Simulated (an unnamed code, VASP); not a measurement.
EuFe3 in VASP and in the unnamed code

Contents of INCAR:

```
SYSTEM = EuFe3
ALGO = Normal
EDIFF = 1E-6
ENCUT = 520
GGA = PE
ISIF = 2
ISMEAR = 0
ISPIN = 2
LASPH = .TRUE.
LCHARG = .FALSE.
LMAXMIX = 6
LORBIT = 11
LREAL = .FALSE.
LWAVE = .FALSE.
MAGMOM = 7.13 -2.68 -2.68 -2.68
NBANDS = 32
NELM = 150
PREC = Accurate
SIGMA = 0.05
```

The input KPOINTS:

```
k-points
0
G
  8 8 8
  0 0 0
```

Contents of POSCAR:

```
EuFe3
1.0
    3.9092798762      0.0000000000      0.0000000000
    0.0000000000      3.9092798762      0.0000000000
    0.0000000000      0.0000000000      3.9092798762
Eu Fe
1 3
Direct
    0.0000000000      0.0000000000      0.0000000000
    0.0000000000      0.5000000000      0.5000000000
    0.5000000000      0.5000000000      0.0000000000
    0.5000000000      0.0000000000      0.5000000000
```

Input for the unnamed code:

```yaml
crystal:
  lattice:
    - [3.9092798762, 0.0, 0.0]
    - [0.0, 3.9092798762, 0.0]
    - [0.0, 0.0, 3.9092798762]
  atoms:
    - { symbol: Eu, position: [0.0, 0.0, 0.0], spin: 7.13 }
    - { symbol: Fe, position: [0.0, 0.5, 0.5], spin: -2.68 }
    - { symbol: Fe, position: [0.5, 0.5, 0.0], spin: -2.68 }
    - { symbol: Fe, position: [0.5, 0.0, 0.5], spin: -2.68 }
basis:
  ecutwfc: 420
  ecutrho_ratio: 4
kpoints:
  mp_grid: { grid: [8, 8, 8] }
hamiltonian:
  xc: pbe
scf:
  occupations: { method: gaussian, width: 0.05 }
output:
  forces: true
  stress: true
  eigenvalues: true
  populations: true
magnetization:
  spin_polarized: true
```

Alike in both runs: task single point; functional PBE; k mesh 8 × 8 × 8; occupations gaussian, width 0.05 eV; collinear spin.

|  | VASP | unnamed code |
| --- | --- | --- |
| version | VASP 6.6.1 | unnamed code |
| potentials or method | VASP PAW PBE potentials, release 64 (Eu, Fe) | scalar-relativistic, plane waves, PAW |
| plane-wave cutoff (eV) | 520 | 420 |
| valence electrons in the cell | 41 | 65 |

```csv
,VASP,unnamed code,unnamed code less VASP
gap on the k mesh at the Fermi level (eV),none,none,-
pressure (GPa),4.2,4.0,-0.14
net moment per atom (μB),0.07,0.08,+0.010
size of the moment on the site where the two differ most (μB),2.38,2.42,+0.038
```

Site moments also hang on the region over which each program counts them. A gap of «none» marks a metal or a gap that the smearing closes. The functional is the same, so the differences come from potentials, cutoffs and numerics. VASP's potentials hold 41 valence electrons a cell and the unnamed code's 65, so a difference there can come from the potentials and not from the codes. The unnamed code's warnings: given moment on shells.

Neither program's run includes spin-orbit coupling.

How long it took:

|  | VASP | unnamed code |
| --- | --- | --- |
| wall time | not given | 14 s |
| run on | 1 core | 2 threads |
| processor | Intel Xeon Platinum 8259CL (Skylake/Cascade Lake) | Arm Neoverse V2 |
| launch command | `mpirun -np 1 vasp_std > vasp.out` | `dft run input.yaml --threads 2 --pin off --max-ram 2662MiB --backend cpu --events-out ev --progress --plain --runs-dir out` |

Each time is that of a single run on a host shared with other jobs, which can slow it. A run may also have computed things that aren't shown. The unnamed code was a development build. These times show the scale of the cost.
